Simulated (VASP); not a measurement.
Input of a VASP 6.6.1 run:

The input INCAR:

```
SYSTEM = Ce
  PREC = Accurate
  ENCUT = 400
  EDIFF = 1E-6
  ISMEAR = -1
  SIGMA = 0.1
  LREAL = .FALSE.
  LASPH = .TRUE.
  NELM = 200
  ALGO = Normal
  ISIF = 2
  LWAVE = .FALSE.
  LCHARG = .TRUE.
  GGA = PE
  LELF = .TRUE.
  LVHAR = .TRUE.
  NBANDS = 12
  GGA_COMPAT = .FALSE.
  LMAXMIX = 6
```

The input KPOINTS:

```
regular mesh
0
G
  1 1 1
  0 0 0
```

POSCAR

```
Ce
1.0
    9.8100000000      0.0000000000      0.0000000000
    0.0000000000      9.8100000000      0.0000000000
    0.0000000000      0.0000000000      9.8100000000
Ce
1
Direct
    0.5100000000      0.5200000000      0.4900000000
```

Potentials or basis: VASP PAW PBE potentials, release 64 (Ce).

The run is started by

```sh
$ cat potpaw_PBE.64/Ce/POTCAR > POTCAR
$ mpirun -np 1 vasp_gam > vasp.out
```

Task: What does it give for the gap between the frontier levels?

Result: 0.04 eV.

Caveat: spin-orbit coupling is left out, which moves the levels of the heavy elements. Spin polarisation is off, so any magnetic state and its effect on volume and gap are missing.

Timing: the PBE single point behind this took 76 s of wall time on one MPI rank of Intel Xeon 6975P-C (Granite Rapids). The host was shared with other jobs.
